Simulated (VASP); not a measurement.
Set up this calculation in VASP 6.6.1, as the native input.

```yaml
Task: single point
Functional: PBE
Dispersion: D4
Potentials_or_basis: VASP PAW PBE potentials, release 64 (Li_sv, Be)
Cutoff: 750 eV
k_mesh: 8 × 5 × 4
Occupations: fermi-dirac, width 0.01 eV
Spin: no spin polarisation
Dipole_correction: no
Further_INCAR_settings: ALGO = Normal; EDIFF = 1e-06; NBANDS = 13
```

The structure of LiBe lies in POSCAR:

```
LiBe
1.0
    2.2959860000      0.0000000000      0.0000000000
    0.0000000000      3.6127730000      0.0000000000
   -0.4017430000      0.0000000000      5.5135260000
Li Be
2 2
Direct
    0.7368480000      0.2500000000      0.1548580000
    0.2631520000      0.7500000000      0.8451420000
    0.7564180000      0.2500000000      0.5761720000
    0.2435820000      0.7500000000      0.4238280000
```

These files were run (other wordings do the same):

INCAR

```
PREC = Accurate ; ENCUT = 750
EDIFF = 1E-6 ; ISMEAR = -1
SIGMA = 0.01 ; LREAL = F
LASPH = T ; NELM = 120
ALGO = Normal ; ISIF = 2
LWAVE = F ; LCHARG = F
GGA = PE ; IVDW = 13
NBANDS = 13 ; GGA_COMPAT = F
```

KPOINTS

```
regular mesh
0
Gamma
  8 5 4
```

Potentials or basis: VASP PAW PBE potentials, release 64 (Li_sv, Be).

Command:

```console
$ cat potpaw_PBE.64/Li_sv/POTCAR potpaw_PBE.64/Be/POTCAR > POTCAR
$ mpirun -np 1 vasp_std > vasp.out
```

It gave:

```yaml
Pressure: -1.0 GPa
Largest_force: 0.087 eV/Å
Band_gap_on_the_k_mesh: zero (bands 5 and 6 overlap by 4.41 eV)
Dispersion_energy_per_atom: -0.056 eV
```

It took 35 s on 1 thread of Intel(R) Xeon(R) Processor (Emerald Rapids) (shared host), peak memory 0.21 GiB.
